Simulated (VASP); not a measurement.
Set up this calculation in VASP 6.6.1, as the native input.

```
Task                   : single point
Functional             : PBE
Potentials or basis    : VASP PAW PBE potentials, release 64 (Mg, O)
Cutoff                 : 600 eV
k mesh                 : 10 × 10 × 10
Occupations            : gaussian, width 0.02 eV
Spin                   : no spin polarisation
Dipole correction      : no
Further INCAR settings : ALGO = Normal; EDIFF = 1e-06; NBANDS = 11
```

The structure of MgO lies in POSCAR:

```
MgO
1.0
    0.0000000000      2.0443789424      2.0443789424
    2.0443789424      0.0000000000      2.0443789424
    2.0443789424      2.0443789424      0.0000000000
Mg O
1 1
Direct
    0.0000000000      0.0000000000      0.0000000000
    0.5000000000      0.5000000000      0.5000000000
```

One way to write it, as run:

INCAR

```
SYSTEM = MgO
PREC = Accurate
ENCUT = 600
EDIFF = 1E-6
ISMEAR = 0
SIGMA = 0.02
LREAL = .FALSE.
LASPH = .TRUE.
NELM = 120
ALGO = Normal
ISIF = 2
LWAVE = .FALSE.
LCHARG = .TRUE.
GGA = PE
LELF = .TRUE.
LVHAR = .TRUE.
NBANDS = 11
GGA_COMPAT = .FALSE.
```

KPOINTS

```
regular mesh
0
G
  10 10 10
  0 0 0
```

Potentials or basis: VASP PAW PBE potentials, release 64 (Mg, O).

Launch:

```sh
$ cat potpaw_PBE.64/Mg/POTCAR potpaw_PBE.64/O/POTCAR > POTCAR
$ mpirun -np 1 vasp_std > vasp.out
```

Results of the run:

* Pressure: 21.6 GPa
* Band gap on the k mesh: 5.64 eV

Caveat: the cell stands under pressure.

Run time: 9.5 s on 1 thread of Intel Xeon 8481C, with other jobs on the host, peak memory 0.15 GiB.
